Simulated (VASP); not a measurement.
# HfZr3Se8 (P-3m1) in VASP: further runs, part 2 of 2

VASP 6.6.1. Earlier steps stand in the parts before.

## Step 3: Relaxation of cell and atoms, PBE

This run uses another cell than the first one, of 28.48 Å³/atom.

INCAR reads:

```
SYSTEM = HfZr3Se8
ALGO = Normal
EDIFF = 1E-7
EDIFFG = -0.01
ENCUT = 500
GGA = PE
GGA_COMPAT = .False.
IBRION = 2
ISIF = 3
ISMEAR = 0
LASPH = .True.
LCHARG = .False.
LREAL = .False.
LUSENCCL = .False.
LWAVE = .False.
NELM = 120
NELMIN = 4
NSW = 100
PREC = Accurate
SIGMA = 0.02
```

KPOINTS reads:

```
k-points
0
Gamma
  6 6 6
  0 0 0
```

POSCAR reads:

```
HfZr3Se8
1.0
    7.6009725342      0.0000000000      0.0000000000
   -3.8004862671      6.5826353081      0.0000000000
    0.0000000000      0.0000000000      6.8300360669
Zr Hf Se
3 1 8
Direct
    0.0000000000      0.5000000000      0.0000000000
    0.5000000000      0.0000000000      0.0000000000
    0.5000000000      0.5000000000      0.0000000000
    0.0000000000      0.0000000000      0.0000000000
    0.3312231492      0.1656115746      0.7694216211
    0.3333333333      0.6666666667      0.7686588278
    0.8343884254      0.1656115746      0.7694216211
    0.8343884254      0.6687768508      0.7694216211
    0.1656115746      0.3312231492      0.2305783789
    0.1656115746      0.8343884254      0.2305783789
    0.6666666667      0.3333333333      0.2313411722
    0.6687768508      0.8343884254      0.2305783789
```

Potentials or basis: VASP PAW PBE potentials, release 64 (Zr_sv, Hf_pv, Se).

On the command line:

```console
$ cat potpaw_PBE.64/Zr_sv/POTCAR potpaw_PBE.64/Hf_pv/POTCAR potpaw_PBE.64/Se/POTCAR > POTCAR
$ mpirun -np 1 vasp_std > vasp.out
```

OUTCAR:

```text
SYSTEM = HfZr3Se8
   EDIFF = 1E-7
   EDIFFG = -0.01
   ENCUT = 500
   GGA = PE
   IBRION = 2
   ISIF = 3
   ISMEAR = 0
   LASPH = .True.
   LREAL = .False.
   NELM = 120
   NELMIN = 4
   NSW = 100
   PREC = Accurate

 ion  position               nearest neighbor table
   1  0.000  0.500  0.000-   6 2.70  11 2.70   9 2.71   8 2.71  10 2.71   7 2.71   3 3.80   3 3.80
                             4 3.80   4 3.80   2 3.80   2 3.80
   2  0.500  0.000  0.000-   6 2.70  11 2.70   5 2.71  12 2.71   7 2.71  10 2.71   4 3.80   4 3.80
                             1 3.80   3 3.80   3 3.80   1 3.80
   3  0.500  0.500  0.000-   6 2.70  11 2.70   9 2.71   8 2.71   5 2.71  12 2.71   1 3.80   1 3.80
                             4 3.80   2 3.80   2 3.80   4 3.80
   4  0.000  0.000  0.000-   5 2.69   7 2.69  10 2.69  12 2.69   8 2.69   9 2.69   2 3.80   2 3.80
                             3 3.80   1 3.80   1 3.80   3 3.80
   5  0.331  0.166  0.769-   4 2.69   2 2.71   3 2.71
   6  0.333  0.667  0.769-   1 2.70   2 2.70   3 2.70
   7  0.834  0.166  0.769-   4 2.69   2 2.71   1 2.71
   8  0.834  0.669  0.769-   4 2.69   3 2.71   1 2.71
   9  0.166  0.331  0.231-   4 2.69   3 2.71   1 2.71
  10  0.166  0.834  0.231-   4 2.69   2 2.71   1 2.71
  11  0.667  0.333  0.231-   1 2.70   2 2.70   3 2.70
  12  0.669  0.834  0.231-   4 2.69   2 2.71   3 2.71

  LATTYP: Found a hexagonal cell.
 ALAT       =     7.6009725342
 C/A-ratio  =     0.8985739701

  Lattice vectors:

[... 207 lines left out ...]
  Total       -0.4692222     -0.4692222      0.2544218     -0.0000000      0.0000000      0.0000000
  in kB       -2.1998708     -2.1998708      1.1928147     -0.0000000      0.0000000      0.0000000
  external PRESSURE =      -1.0689756 kB  Pullay stress =       0.0000000 kB
[... 171 lines left out ...]
--------------------------------------- Ionic step        5  -------------------------------------------

 number of electron      94.0000009 magnetization

 Free energy of the ion-electron system (eV)
  ---------------------------------------------------
  ext. energy  EPLUGINS =         0.00000000
  ---------------------------------------------------
  free energy    TOTEN  =       -79.78976568 eV

  energy without entropy =      -79.78976568  energy(sigma->0) =      -79.78976568

 E-fermi :   3.0743     XC(G=0):  -8.8700

 val. band max:        2.9912440997   @ k =   0.0000   0.0000   0.0000
 cond. band min:       3.3905433434   @ k =   0.0000   0.0000   0.5000
 fundamental gap:      0.3992992437
 Fermi energy:         3.0742605782

 k-point     1 :       0.0000    0.0000    0.0000
  band No.  band energies     occupation
      1     -46.5039      2.00000
      2     -46.4950      2.00000
      3     -46.4950      2.00000
      4     -28.2475      2.00000
      5     -28.2475      2.00000
      6     -28.2372      2.00000
[... 1405 lines left out ...]
     55       5.5886      0.00000
     56       5.6272      0.00000

 [... further k-points ...]

------------------------ aborting loop because EDIFF is reached ----------------------------------------

  FORCE on cell =-STRESS in cart. coord.  units (eV):
  Direction    XX          YY          ZZ          XY          YZ          ZX
  --------------------------------------------------------------------------------------
  -------------------------------------------------------------------------------------
  Total        0.0064426      0.0064426      0.0226426      0.0000000      0.0000000      0.0000000
  in kB        0.0302733      0.0302733      0.1063958      0.0000000      0.0000000      0.0000000
  external PRESSURE =       0.0556475 kB  Pullay stress =       0.0000000 kB
[... 27 lines left out ...]
  FREE ENERGIE OF THE ION-ELECTRON SYSTEM (eV)
  ---------------------------------------------------
  free  energy   TOTEN  =       -79.7897656765 eV

  energy  without entropy=      -79.7897656765  energy(sigma->0) =      -79.78976568

 reached required accuracy - stopping structural energy minimisation
```

OSZICAR:

```text
N       E                     dE             d eps       ncg     rms          rms(c)
DAV:   1     0.755379677754E+03    0.75538E+03   -0.43031E+04  3920   0.145E+03
[... 52 lines left out ...]
DAV:   2    -0.797898417580E+02    0.30587E-03   -0.11562E-03  4640   0.141E-01    0.709E-02
DAV:   3    -0.797897708815E+02    0.70877E-04   -0.22005E-04  5408   0.559E-02    0.267E-02
DAV:   4    -0.797897610186E+02    0.98629E-05   -0.33801E-05  5896   0.181E-02    0.188E-02
DAV:   5    -0.797897626154E+02   -0.15968E-05   -0.10729E-05  6624   0.103E-02    0.106E-02
DAV:   6    -0.797897649259E+02   -0.23105E-05   -0.18037E-06  5320   0.520E-03    0.311E-03
DAV:   7    -0.797897657749E+02   -0.84902E-06   -0.35576E-07  3872   0.223E-03    0.108E-03
DAV:   8    -0.797897656765E+02    0.98436E-07   -0.45277E-08  2560   0.899E-04
   5 F= -.79789766E+02 E0= -.79789766E+02  d E =-.389841E-03
```

It took 21 min on 1 × NVIDIA H100 80GB with 1 thread of Intel Xeon Platinum 8481C at 2.70GHz (Sapphire Rapids), shared host; peak memory 1.7 GiB.

Results:

```
Free energy                           : -79.7898 eV
Relaxed volume                        : 28.41 Å³/atom
Relaxed cell                          : a = 7.582 Å, b = 7.582 Å, c = 6.848 Å, α = 90.00°, β = 90.00°, γ = 120.00°
Space group after relaxing (to 0.1 Å) : P-3m1 (No. 164)
Energy gained by relaxing             : 0.2 meV/atom
Ionic steps                           : 5
Pressure after relaxing               : 0.0 GPa
Largest force after relaxing          : 0.006 eV/Å
Band gap on the k mesh                : 0.40 eV (least direct gap 0.45 eV)
```

Forces in eV/Å, atoms in the order of the input:
```
Zr   0.000  0.000  0.000
Zr   0.000  0.000  0.000
Zr   0.000  0.000  0.000
Hf   0.000  0.000  0.000
Se  -0.004 -0.002  0.004
Se   0.000  0.000  0.004
Se   0.004 -0.002  0.004
Se   0.000  0.004  0.004
Se   0.000 -0.004 -0.004
Se  -0.004  0.002 -0.004
Se   0.000  0.000 -0.004
Se   0.004  0.002 -0.004
```

Step by step:
| step | energy change (eV) | largest force (eV/Å) | pressure (GPa) | volume (Å³) |
| --- | --- | --- | --- | --- |
| 1 | 0.0000 | 0.0333 | -0.11 | 341.74 |
| 2 | -0.0014 | 0.0272 | 0.08 | 340.80 |
| 3 | -0.0015 | 0.0281 | 0.12 | 340.59 |
| 4 | -0.0018 | 0.0220 | -0.06 | 341.18 |
| 5 | -0.0019 | 0.0057 | 0.01 | 340.97 |

Final structure:
```
Zr Hf Se
1.0
     7.58235    0.00000    0.00000
    -3.79117    6.56650    0.00000
     0.00000    0.00000    6.84818
Zr Hf Se
3 1 8
Direct
  0.00000 0.50000 0.00000
  0.50000 0.00000 0.00000
  0.50000 0.50000 0.00000
  0.00000 0.00000 0.00000
  0.33080 0.16540 0.76920
  0.33333 0.66667 0.76829
  0.83460 0.16540 0.76920
  0.83460 0.66920 0.76920
  0.16540 0.33080 0.23080
  0.16540 0.83460 0.23080
  0.66667 0.33333 0.23171
  0.66920 0.83460 0.23080
```

Caveat: semilocal functionals underestimate gaps, and a narrow one can read as zero; spin-orbit coupling is left out, which moves the levels of the heavy elements; this functional lacks dispersion, which binds layers or chains, so the pressure and a relaxed spacing across them are unreliable. A k mesh can miss the band edges.
